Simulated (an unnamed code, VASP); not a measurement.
## Al2Ru: VASP beside the unnamed code

```
CELL_PARAMETERS angstrom
-1.56097 1.56097 4.22223
1.56097 -1.56097 4.22223
1.56097 1.56097 -4.22223
ATOMIC_POSITIONS crystal
Al 0.65909 0.65909 0.00000
Al 0.34091 0.34091 0.00000
Ru 0.00000 0.00000 0.00000
```

Alike in both runs: functional r2SCAN; k mesh 16 × 16 × 16; occupations fermi-dirac, width 0.05 eV; no spin polarisation.

The unnamed code relaxed the structure, and its values are those at the end. VASP's run is a single point on that final structure, the one shown.

```csv
,VASP,unnamed code
version,VASP 6.6.1,unnamed code
potentials or method,"VASP PAW PBE potentials, release 64 (Al, Ru_pv)","PAW with the unnamed code's default frozen-core files, scalar-relativistic"
plane-wave cutoff (eV),520,500
valence electrons in the cell,20,22
```

VASP gave:

* pressure (GPa): -0.1
* rms of the force components (eV/Å): 0.006

Problem. Estimate the unnamed code's values.

Solution. Pressure (GPa): 0.0; rms of the force components (eV/Å): 0.000.

VASP's potentials were made for PBE, not for r2SCAN. VASP's potentials hold 20 valence electrons a cell and the unnamed code's 22, so a difference there can come from the potentials and not from the codes.

How long it took:

- unnamed code: 80 s of wall time on 1 thread of an Intel Xeon Platinum 8375C (Ice Lake), started by `dft run input.yaml --threads 1 --pin off --max-ram 3072MiB --backend cpu --events-out ev --progress --plain --runs-dir out`.

Each time is that of a single run on a shared host, so it is rough. The unnamed code's time covers its whole relaxation, of 4 steps. The unnamed code was a development build. These times show the scale of the cost.
